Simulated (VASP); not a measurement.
Input of a VASP 6.6.1 run:

The input INCAR:

```
SYSTEM = ZnO
PREC     = Accurate       ! precision mode
ENCUT    = 520            ! plane-wave cutoff, eV
EDIFF    = 1E-6           ! SCF threshold, eV
ISMEAR   = 0              ! smearing method
SIGMA    = 0.02           ! smearing width, eV
LREAL    = .False.        ! projectors in reciprocal space
LASPH    = .True.         ! aspherical terms in the spheres
NELM     = 120            ! most SCF steps
ALGO     = Normal         ! electronic algorithm
ISIF     = 2              ! what is computed and relaxed
LWAVE    = .False.        ! write WAVECAR
LCHARG   = .True.         ! write CHGCAR
LDIPOL   = .True.       
IDIPOL   = 3            
DIPOL    = 0.5 0.5 0.500
GGA      = PE             ! functional
IVDW     = 12             ! dispersion correction
LELF     = .True.         ! ELF
LVHAR    = .True.       
LVACPOTAV= .True.       
NBANDS   = 16             ! bands
GGA_COMPAT= .False.      
NELMDL   = -8
```

The input KPOINTS:

```
Automatic mesh
0
Gamma
  9 9 1
  0 0 0
```

POSCAR

```
ZnO
1.0
    3.2340000000      0.0000000000      0.0000000000
   -1.6170000000      2.8007261558      0.0000000000
    0.0000000000      0.0000000000     28.0000000000
Zn O
1 1
Direct
    0.3333333333      0.6666666667      0.5178571429
    0.6666666667      0.3333333333      0.4821428571
```

Potentials or basis: VASP PAW PBE potentials, release 64 (Zn, O).

Command:

```sh
$ cat potpaw_PBE.64/Zn/POTCAR potpaw_PBE.64/O/POTCAR > POTCAR
$ mpirun -np 1 vasp_std > vasp.out
```

(1) Predict the largest force.

(2) Estimate the dispersion energy per atom.

(3) Estimate the band gap on the k mesh.

## Answers

(1) 3.887 eV/Å.

(2) -0.082 eV.

(3) 0.33 eV.

Caveat: semilocal functionals underestimate gaps, and a narrow one can read as zero.

Cost: the PBE+D3(BJ) single point behind this (2 atoms in its input) took 81 s of wall time on one MPI rank of Intel Xeon 8481C. The host was shared, so the time is rough.
